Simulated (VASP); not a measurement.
# C (R-3m) in VASP: a series of runs

The runs below take C through single point, with PBEsol.

Program: VASP 6.6.1. These are calculated values, not measurements. Logs are shortened: lines on timing, memory, paths and dates and some standing lists are left out, and cuts for length are marked.

## Step 1: The cell of the first run

The structure is trigonal, space group R-3m (No. 166). The conventional cell has a = 2.582 Å, b = 2.582 Å, c = 31.774 Å, α = 90.00°, β = 90.00°, γ = 120.00°. C (site symmetry 3m) has 4 C at 1.58 Å within 2.1 Å. Within 2.1 Å of C (site symmetry 3m) lie 4 C at 1.58 Å. C (site symmetry 3m) has 4 C at 1.58 Å within 2.1 Å. Within 2.1 Å of C (site symmetry 3m) lie 4 C at 1.58 to 1.60 Å. C (site symmetry 3m) has 4 C at 1.58 to 1.60 Å within 2.1 Å.

## Step 2: Single point, PBEsol

INCAR

```
SYSTEM = C
  ALGO = Normal
  EDIFF = 1E-6
  ENCUT = 520
  GGA = PS
  ISIF = 2
  ISMEAR = 0
  LASPH = .True.
  LCHARG = .False.
  LREAL = .False.
  LWAVE = .False.
  NBANDS = 31
  NELM = 100
  PREC = Accurate
  SIGMA = 0.05
```

KPOINTS

```
k-points
0
Gamma
  12 12 12
  0 0 0
```

POSCAR

```
C
1.0
    1.2910000000      0.7453591975     10.5913333333
   -1.2910000000      0.7453591975     10.5913333333
    0.0000000000     -1.4907183950     10.5913333333
C
10
Direct
    0.0248220069      0.0248220069      0.0248220069
    0.9751779931      0.9751779931      0.9751779931
    0.1086877374      0.1086877374      0.1086877374
    0.8913122626      0.8913122626      0.8913122626
    0.1583652898      0.1583652898      0.1583652898
    0.8416347102      0.8416347102      0.8416347102
    0.3748635523      0.3748635523      0.3748635523
    0.6251364477      0.6251364477      0.6251364477
    0.4253181912      0.4253181912      0.4253181912
    0.5746818088      0.5746818088      0.5746818088
```

Potentials or basis: VASP PAW PBE potentials, release 64 (C).

Started as:

```
$ cat potpaw_PBE.64/C/POTCAR > POTCAR
$ mpirun -np 1 vasp_std > vasp.out
```

OUTCAR:

```text
SYSTEM = C
   EDIFF = 1E-6
   ENCUT = 520
   GGA = PS
   ISIF = 2
   ISMEAR = 0
   LASPH = .True.
   LREAL = .False.
   NELM = 100
   PREC = Accurate

 ion  position               nearest neighbor table
   1  0.025  0.025  0.025-   2 1.58   7 1.58   7 1.58   7 1.58
   2  0.975  0.975  0.975-   1 1.58   8 1.58   8 1.58   8 1.58
   3  0.109  0.109  0.109-   5 1.58   9 1.58   9 1.58   9 1.58
   4  0.891  0.891  0.891-   6 1.58  10 1.58  10 1.58  10 1.58
   5  0.158  0.158  0.158-   3 1.58   6 1.58   6 1.58   6 1.58
   6  0.842  0.842  0.842-   4 1.58   5 1.58   5 1.58   5 1.58
   7  0.375  0.375  0.375-   1 1.58   1 1.58   1 1.58   9 1.60
   8  0.625  0.625  0.625-   2 1.58   2 1.58   2 1.58  10 1.60
   9  0.425  0.425  0.425-   3 1.58   3 1.58   3 1.58   7 1.60
  10  0.575  0.575  0.575-   4 1.58   4 1.58   4 1.58   8 1.60

  LATTYP: Found a trigonal (rhomboedric) cell.
 ALAT       =    10.6957273297
 COS(alpha) =     0.9708618594

  Lattice vectors:

 A1 = (   1.2910000000,   0.7453591975,  10.5913333333)
 A2 = (  -1.2910000000,   0.7453591975,  10.5913333333)
 A3 = (   0.0000000000,  -1.4907183950,  10.5913333333)

Analysis of symmetry for initial positions (statically):
=====================================================================
 Subroutine PRICEL returns:
 Original cell was already a primitive cell.

 Routine SETGRP: Setting up the symmetry group for a
 trigonal (rhombohedral) supercell.

 Subroutine GETGRP returns: Found 12 space group operations
 (whereof 12 operations were pure point group operations)
 out of a pool of 12 trial point group operations.

The static configuration has the point symmetry D_3d.

Analysis of symmetry for dynamics (positions and initial velocities):
=====================================================================
 Subroutine PRICEL returns:
 Original cell was already a primitive cell.

 Routine SETGRP: Setting up the symmetry group for a
 trigonal (rhombohedral) supercell.

 Subroutine GETGRP returns: Found 12 space group operations
 (whereof 12 operations were pure point group operations)
 out of a pool of 12 trial point group operations.

The dynamic configuration has the point symmetry D_3d.

 Subroutine INISYM returns: Found 12 space group operations
 (whereof 12 operations are pure point group operations),
 and found     1 'primitive' translations

----------------------------------------------------------------------------------------

                                     Primitive cell

  volume of cell :      61.1496

  direct lattice vectors                    reciprocal lattice vectors
     1.291000000  0.745359198 10.591333333     0.387296669  0.223605836  0.031472273
    -1.291000000  0.745359198 10.591333333    -0.387296669  0.223605836  0.031472273
     0.000000000 -1.490718395 10.591333333     0.000000000 -0.447211673  0.031472273

  length of vectors
    10.695727330 10.695727330 10.695727330     0.448317727  0.448317727  0.448317727

  position of ions in fractional coordinates (direct lattice)
     0.024822007  0.024822007  0.024822007
     0.975177993  0.975177993  0.975177993
     0.108687737  0.108687737  0.108687737
     0.891312263  0.891312263  0.891312263
     0.158365290  0.158365290  0.158365290
     0.841634710  0.841634710  0.841634710
     0.374863552  0.374863552  0.374863552
     0.625136448  0.625136448  0.625136448
     0.425318191  0.425318191  0.425318191
     0.574681809  0.574681809  0.574681809

  ion indices of the primitive-cell ions
   primitive index   ion index
                 1           1
                 2           2
                 3           3
                 4           4
                 5           5
                 6           6
                 7           7
                 8           8
                 9           9
                10          10

----------------------------------------------------------------------------------------

 KPOINTS: k-points

Automatic generation of k-mesh.
 Grid dimensions read from file:
 generate k-points for:   12   12   12

 Generating k-lattice:

  Cartesian coordinates                     Fractional coordinates (reciprocal lattice)
     0.032274722  0.018633820  0.002622689     0.083333333 -0.000000000  0.000000000
    -0.032274722  0.018633820  0.002622689    -0.000000000  0.083333333  0.000000000
     0.000000000 -0.037267639  0.002622689     0.000000000  0.000000000  0.083333333

  Length of vectors
     0.037359811  0.037359811  0.037359811

  Shift w.r.t. Gamma in fractional coordinates (k-lattice)
     0.000000000  0.000000000  0.000000000

 Subroutine IBZKPT returns following result:
 ===========================================

 Found    189 irreducible k-points:

 Following reciprocal coordinates:
            Coordinates               Weight
  0.000000  0.000000  0.000000      1.000000
  0.083333 -0.000000 -0.000000      6.000000
  0.166667  0.000000 -0.000000      6.000000
  0.250000  0.000000 -0.000000      6.000000
  0.333333  0.000000 -0.000000      6.000000
  0.416667  0.000000 -0.000000      6.000000
[... 16 lines left out ...]
  0.500000  0.166667  0.000000     12.000000
 -0.416667  0.166667  0.000000     12.000000
 [... further k-points ...]
   k-points           NKPTS =    189   k-points in BZ     NKDIM =    189   number of bands    NBANDS=     31
   number of dos      NEDOS =    301   number of ions     NIONS =     10
   total plane-waves  NPLWV = 512000
   dimension x,y,z NGX =    80 NGY =   80 NGZ =   80
   dimension x,y,z NGXF=   160 NGYF=  160 NGZF=  160
   ions per type =              10
   NGX,Y,Z   is equivalent  to a cutoff of  12.43, 12.43, 12.43 a.u.
   NGXF,Y,Z  is equivalent  to a cutoff of  24.87, 24.87, 24.87 a.u.
 SYSTEM =  C
   PREC   = accura    normal or accurate (medium, high low for compatibility)
   ISTART =      0    job   : 0-new  1-cont  2-samecut
   ICHARG =      2    charge: 1-file 2-atom 10-const
   ISPIN  =      1    spin polarized calculation?
   LNONCOLLINEAR =      F non collinear calculations
   LSORBIT =      F    spin-orbit coupling
   LASPH  =      T    aspherical Exc in radial PAW
   ENCUT  =  520.0 eV  38.22 Ry    6.18 a.u.  19.89 19.89 19.89*2*pi/ulx,y,z
   NELM   =    100;   NELMIN=  2; NELMDL= -5     # of ELM steps
   EDIFF  = 0.1E-05   stopping-criterion for ELM
   LREAL  =      F    real-space projection
   EDIFFG = 0.1E-04   stopping-criterion for IOM
   NSW    =      0    number of steps for IOM
   IBRION =     -1    ionic relax: 0-MD 1-quasi-New 2-CG
   NFREE  =      0    steps in history (QN), initial steepest desc. (CG)
   ISIF   =      2    stress and relaxation
   ISYM   =      2    0-nonsym 1-usesym 2-fastsym
   POTIM  = 0.5000    time-step for ionic-motion
   TEBEG  =    0.0;   TEEND  =   0.0 temperature during run
   PSTRESS=    0.0 pullay stress
   NELECT =      40.0000    total number of electrons
   NUPDOWN=      -1.0000    fix difference up-down
   EMIN   =  10.00;   EMAX   =-10.00  energy-range for DOS
   EFERMI =   0.00;   METHOD = LEGACY
   ISMEAR =     0;   SIGMA  =   0.05  broadening in eV -4-tet -1-fermi 0-gaus
   EFERMI_NEDOS =   21; number of points for ismear=-14 and -15
   IALGO  =     38    algorithm
   IMIX   =      4    mixing-type and parameters
     AMIX     =   0.40;   BMIX     =  1.00
     AMIX_MAG =   1.60;   BMIX_MAG =  1.00
  volume/ion in A,a.u.               =       6.11        41.27
  Fermi-wavevector in a.u.,A,eV,Ry     =   1.421118  2.685524 27.478018  2.019577
  Thomas-Fermi vector in A             =   2.541962
   LORBIT       =      0    0 simple, 1 ext, 2 COOP (PROOUT), +10 PAW based schemes
   GGA     = PS    functional components
   LHFCALC =     F    Hartree Fock is set to
   AEXX    =    0.0000 exact exchange contribution
   IVDW    =     0    specifies the selected vdW correction
   LEPSILON=     F    determine dielectric tensor
   LRPA    =     F    only Hartree local field effects (RPA)
 non-spin polarized calculation
 Gauss-broadening in eV      SIGMA  =   0.05
  energy-cutoff  :      520.00
  volume of cell :       61.15
 maximum number of plane-waves:      1670
   NGX = 39   NGY = 39   NGZ = 39

 number of electron      39.9999999 magnetization

 Free energy of the ion-electron system (eV)
  ---------------------------------------------------
  ext. energy  EPLUGINS =         0.00000000
  ---------------------------------------------------
  free energy    TOTEN  =       -95.66736390 eV

  energy without entropy =      -95.66736390  energy(sigma->0) =      -95.66736390

 E-fermi :   9.0255     XC(G=0): -13.0628

 val. band max:        8.7495233747   @ k =   0.0000   0.0000   0.0000
 cond. band min:      12.8890002541   @ k =  -0.3333  -0.3333   0.0833
 fundamental gap:      4.1394768794
 Fermi energy:         9.0255120898

 k-point     1 :       0.0000    0.0000    0.0000
  band No.  band energies     occupation
      1     -11.8968      2.00000
      2     -10.8877      2.00000
      3     -10.8179      2.00000
      4      -7.8870      2.00000
      5      -7.8683      2.00000
      6      -2.2409      2.00000
[... 23 lines left out ...]
     30      16.2114      0.00000
     31      16.4018      0.00000

 k-point     2 :       0.0833   -0.0000   -0.0000
  band No.  band energies     occupation
      1     -11.7329      2.00000
      2     -10.7578      2.00000
      3     -10.6237      2.00000
      4      -7.8252      2.00000
      5      -7.6232      2.00000
      6      -2.2411      2.00000
[... 23 lines left out ...]
     30      16.6440      0.00000
     31      16.7589      0.00000

 k-point     3 :       0.1667    0.0000   -0.0000
  band No.  band energies     occupation
      1     -11.2432      2.00000
      2     -10.3257      2.00000
      3     -10.0880      2.00000
      4      -7.4649      2.00000
      5      -7.0685      2.00000
      6      -1.9934      2.00000
[... 703 lines left out ...]
     30      18.4551      0.00000
     31      18.7761      0.00000

 k-point    24 :      -0.4167    0.1667    0.0000
  band No.  band energies     occupation
      1      -6.3240      2.00000
      2      -5.9619      2.00000
      3      -5.6143      2.00000
      4      -4.6869      2.00000
      5      -4.4821      2.00000
      6      -3.5103      2.00000
[... 23 lines left out ...]
     30      18.5121      0.00000
     31      18.8910      0.00000

 [... further k-points ...]

------------------------ aborting loop because EDIFF is reached ----------------------------------------

  FORCE on cell =-STRESS in cart. coord.  units (eV):
  Direction    XX          YY          ZZ          XY          YZ          ZX
  --------------------------------------------------------------------------------------
  -------------------------------------------------------------------------------------
  Total      -12.6420487    -12.6420487    -11.4889022      0.0000000     -0.0000000      0.0000000
  in kB     -331.2335338   -331.2335338   -301.0200137      0.0000000     -0.0000000      0.0000000
  external PRESSURE =    -321.1623604 kB  Pullay stress =       0.0000000 kB

 VOLUME and BASIS-vectors are now :
 -----------------------------------------------------------------------------
  energy-cutoff  :      520.00
  volume of cell :       61.15
      direct lattice vectors                 reciprocal lattice vectors
     1.291000000  0.745359198 10.591333333     0.387296669  0.223605836  0.031472273
    -1.291000000  0.745359198 10.591333333    -0.387296669  0.223605836  0.031472273
     0.000000000 -1.490718395 10.591333333     0.000000000 -0.447211673  0.031472273

 POSITION                                       TOTAL-FORCE (eV/Angst)
 -----------------------------------------------------------------------------------
      0.00000      0.00000      0.78869         0.000000     -0.000000      0.017949
      0.00000      0.00000     30.98531         0.000000      0.000000     -0.017949
      0.00000      0.00000      3.45344         0.000000      0.000000     -0.020399
      0.00000      0.00000     28.32056         0.000000      0.000000      0.020399
      0.00000      0.00000      5.03190         0.000000     -0.000000      0.009301
      0.00000      0.00000     26.74210         0.000000      0.000000     -0.009301
      0.00000      0.00000     11.91091         0.000000     -0.000000     -0.058374
      0.00000      0.00000     19.86309         0.000000     -0.000000      0.058374
      0.00000      0.00000     13.51406         0.000000      0.000000      0.057000
      0.00000      0.00000     18.25994         0.000000      0.000000     -0.057000
 -----------------------------------------------------------------------------------
    total drift:                                0.000000      0.000000     -0.000000

  FREE ENERGIE OF THE ION-ELECTRON SYSTEM (eV)
  ---------------------------------------------------
  free  energy   TOTEN  =       -95.6673639014 eV

  energy  without entropy=      -95.6673639014  energy(sigma->0) =      -95.66736390
```

Run time: 30 min. Hardware: 1 thread of Intel Xeon 6975P-C (Granite Rapids), shared host; peak memory 0.98 GiB.

What came out:

* Free energy: -95.6674 eV
* Pressure: -32.1 GPa
* Largest force: 0.058 eV/Å
* Band gap on the k mesh: 4.14 eV (least direct gap 5.09 eV)

Forces on the atoms (eV/Å):
```
C    0.000  0.000  0.018
C    0.000  0.000 -0.018
C    0.000  0.000 -0.020
C    0.000  0.000  0.020
C    0.000  0.000  0.009
C    0.000  0.000 -0.009
C    0.000  0.000 -0.058
C    0.000  0.000  0.058
C    0.000  0.000  0.057
C    0.000  0.000 -0.057
```

Levels at points of the mesh, in eV from the valence-band top:
```csv
k point,band 18,band 19,band 20,band 21,band 22,band 23
"(0.00, 0.00, 0.00)",-0.17,0.00,0.00,5.09,5.09,5.31
"(0.50, 0.00, 0.00)",-4.12,-3.32,-2.73,4.47,4.47,5.87
"(0.50, 0.50, 0.00)",-3.86,-3.18,-3.17,4.26,5.09,5.17
"(0.50, 0.50, 0.50)",-0.44,-0.40,-0.40,5.54,5.54,5.64
```

Caveat: the cell stands under tension; the PAW data sets were made with another functional, which shifts forces and pressure a little.

## Step 3: Single point, PBEsol

This run uses another cell than the first one, of 5.42 Å³/atom.

INCAR

```
ALGO = Normal
EDIFF = 1E-6
ENCUT = 520
GGA = PS
ISIF = 2
ISMEAR = 0
LASPH = T
LCHARG = F
LREAL = F
LWAVE = F
NBANDS = 31
NELM = 80
PREC = Accurate
SIGMA = 0.05
```

KPOINTS

```
k-points
0
Gamma
  12 12 12
```

POSCAR, as its differences from that of step 2:

```diff
@@ -2,5 +2,5 @@
 1.0
-    1.2910000000      0.7453591975     10.5913333333
-   -1.2910000000      0.7453591975     10.5913333333
-    0.0000000000     -1.4907183950     10.5913333333
+    1.2158000000      0.7019424573     10.5913333333
+   -1.2158000000      0.7019424573     10.5913333333
+    0.0000000000     -1.4038849146     10.5913333333
 C
```

Potentials or basis: VASP PAW PBE potentials, release 64 (C).

Started as:

```
$ cat potpaw_PBE.64/C/POTCAR > POTCAR
$ mpirun -np 1 vasp_std > vasp.out
```

It took 37 min on 1 thread of AMD EPYC 9R45 (Zen 5), shared host; peak memory 0.93 GiB.

It converged, with:

| Property | Result |
| --- | --- |
| Free energy | -95.5968 eV |
| Pressure | 19.8 GPa |
| Largest force | 0.221 eV/Å |
| Band gap on the k mesh | 4.05 eV |

Forces on the atoms (eV/Å):
```
C    0.000  0.000 -0.125
C    0.000  0.000  0.125
C    0.000  0.000  0.118
C    0.000  0.000 -0.118
C    0.000  0.000 -0.221
C    0.000  0.000  0.221
C    0.000  0.000  0.200
C    0.000  0.000 -0.200
C    0.000  0.000 -0.205
C    0.000  0.000  0.205
```

Stress tensor (GPa, compression positive):
```
 44.02   0.00   0.00
  0.00  44.02   0.00
  0.00   0.00 -28.71
```

Levels at points of the mesh, in eV from the valence-band top:
| k point | band 16 | band 17 | band 18 | band 19 | band 20 | band 21 | band 22 | band 23 | band 24 | band 25 |
| --- | --- | --- | --- | --- | --- | --- | --- | --- | --- | --- |
| (0.00, 0.00, 0.00) | -1.08 | -1.08 | -0.36 | 0.00 | 0.00 | 4.05 | 6.02 | 6.02 | 7.27 | 7.27 |
| (0.50, 0.00, 0.00) | -5.19 | -4.61 | -4.57 | -3.88 | -3.32 | 5.31 | 5.43 | 5.48 | 5.63 | 6.80 |
| (0.50, 0.50, 0.00) | -5.44 | -4.54 | -4.40 | -3.71 | -3.71 | 4.61 | 5.34 | 6.03 | 6.05 | 6.30 |
| (0.50, 0.50, 0.50) | -1.83 | -0.38 | -0.38 | -0.33 | -0.33 | 5.79 | 5.79 | 6.43 | 6.43 | 6.51 |

Caveat: the stress differs along the axes, from -29 to 44 GPa; the PAW data sets were made with another functional, which shifts forces and pressure a little.

## Step 4: Single point, PBEsol

This run uses another cell than the first one, of 5.42 Å³/atom.

INCAR

```
SYSTEM = C
ALGO = Normal ; EDIFF = 1E-6
ENCUT = 520 ; GGA = PS
ISIF = 2 ; ISMEAR = 0
LASPH = .True. ; LCHARG = .False.
LREAL = .False. ; LWAVE = .False.
NBANDS = 31 ; NELM = 60
PREC = Accurate ; SIGMA = 0.05
```

KPOINTS

```
k-points
0
Gamma
  12 12 12
  0 0 0
```

POSCAR, as its differences from that of step 3:

```diff
@@ -2,5 +2,5 @@
 1.0
-    1.2158000000      0.7019424573     10.5913333333
-   -1.2158000000      0.7019424573     10.5913333333
-    0.0000000000     -1.4038849146     10.5913333333
+    1.2659500000      0.7308965733      9.7660333333
+   -1.2659500000      0.7308965733      9.7660333333
+    0.0000000000     -1.4617931466      9.7660333333
 C
```

Started as:

```
$ cat potpaw_PBE.64/C/POTCAR > POTCAR
$ mpirun -np 1 vasp_std > vasp.out
```

It took 39 min on 1 thread of AMD EPYC 9R45 (Zen 5), shared host; peak memory 0.92 GiB.

It converged, with:

| Property | Result |
| --- | --- |
| Free energy | -95.4108 eV |
| Pressure | 21.0 GPa |
| Largest force | 0.752 eV/Å |
| Band gap on the k mesh | 3.62 eV (least direct gap 4.61 eV) |

Forces in eV/Å, atoms in the order of the input:
```
C    0.000  0.000  0.544
C    0.000  0.000 -0.544
C    0.000  0.000 -0.530
C    0.000  0.000  0.530
C    0.000  0.000  0.752
C    0.000  0.000 -0.752
C    0.000  0.000 -0.664
C    0.000  0.000  0.664
C    0.000  0.000  0.668
C    0.000  0.000 -0.668
```

Stress tensor (GPa, compression positive):
```
-9.47  0.00  0.00
 0.00 -9.47  0.00
 0.00  0.00 81.86
```

Levels at points of the mesh, in eV from the valence-band top:
```
           k point  band 17  band 18  band 19  band 20  band 21  band 22  band 23  band 24
(0.00, 0.00, 0.00)    -1.75    -0.35     0.00     0.00     4.61     4.61     6.38     6.38
(0.50, 0.00, 0.00)    -4.83    -4.77    -3.64    -2.78     3.89     3.92     6.04     6.22
(0.50, 0.50, 0.00)    -4.24    -4.23    -3.46    -3.44     3.62     4.70     4.81     6.37
(0.50, 0.50, 0.50)    -0.67    -0.67    -0.61    -0.61     5.27     5.27     5.41     5.41
```

Caveat: the stress differs along the axes, from -9 to 82 GPa; the PAW data sets were made with another functional, which shifts forces and pressure a little. PBEsol gaps usually lie below the measured ones, often by a third to a half.

(Continued in part 2 of 2.)
